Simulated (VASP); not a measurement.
Write the native input for VASP 6.6.1 that does the following.

```yaml
Task: single point
Functional: PBE
Potentials_or_basis: VASP PAW PBE potentials, release 64 (Y_sv, N)
Cutoff: 600 eV
k_mesh: 6 × 6 × 6
Occupations: gaussian, width 0.01 eV
Spin: no spin polarisation
Dipole_correction: no
Further_INCAR_settings: ALGO = Normal; EDIFF = 1e-06; NBANDS = 15
```

The structure of YN lies in POSCAR:

```
YN
1.0
    0.0000000000      2.7334777457      2.7334777457
    2.7334777457      0.0000000000      2.7334777457
    2.7334777457      2.7334777457      0.0000000000
Y N
1 1
Direct
    0.0000000000      0.0000000000      0.0000000000
    0.7500000000      0.7500000000      0.7500000000
```

The input as run:

INCAR

```
SYSTEM = YN
PREC = Accurate ; ENCUT = 600
EDIFF = 1E-6 ; ISMEAR = 0
SIGMA = 0.01 ; LREAL = .False.
LASPH = .True. ; NELM = 120
ALGO = Normal ; ISIF = 2
LWAVE = .False. ; LCHARG = .True.
GGA = PE ; LELF = .True.
LVHAR = .True. ; NBANDS = 15
GGA_COMPAT = .False.
```

KPOINTS

```
Automatic mesh
0
Gamma
  6 6 6
  0 0 0
```

Potentials or basis: VASP PAW PBE potentials, release 64 (Y_sv, N).

Launch:

```bash
$ cat potpaw_PBE.64/Y_sv/POTCAR potpaw_PBE.64/N/POTCAR > POTCAR
$ mpirun -np 1 vasp_std > vasp.out
```

Results of the run:

```yaml
Pressure: -9.8 GPa
Band_gap_on_the_k_mesh: 1.79 eV, indirect (least direct gap 2.17 eV)
```

It took 10 s on 1 thread of Intel(R) Xeon(R) 6975P-C (Granite Rapids), on a shared host, peak memory 0.19 GiB.
